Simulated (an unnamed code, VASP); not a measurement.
**Two plane-wave programs on TiAl3**

```xyz
4
Lattice="-1.9111 1.9111 4.2807 1.9111 -1.9111 4.2807 1.9111 1.9111 -4.2807" Properties=species:S:1:pos:R:3 pbc="T T T"
Ti    0.0000    0.0000    0.0000
Al    0.0000    0.0000    4.2807
Al    0.0000    1.9111    2.1403
Al    1.9111    0.0000    2.1403
```

Alike in both runs: task relaxation of cell and atoms; functional r2SCAN; dispersion D4; k mesh 9 × 9 × 9; no spin polarisation.

|  | VASP | unnamed code |
| --- | --- | --- |
| version | VASP 6.6.1 | unnamed code |
| potentials or method | VASP PAW PBE potentials, release 64 (Ti_sv, Al), cutoff 550 eV | plane waves, PAW |
| occupations | methfessel-paxton of order 1, width 0.1 eV | cold, width 0.1 eV |
| valence electrons in the cell | 21 | 21 |

|  | VASP | unnamed code | unnamed code less VASP |
| --- | --- | --- | --- |
| relaxed volume (Å³/atom) | 15.49 | 15.51 | +0.013 |
| relaxed length of the cell vector where the two differ most in proportion (Å) | 5.048 | 5.051 | +0.0027 |

VASP's potentials were made for PBE, not for r2SCAN.
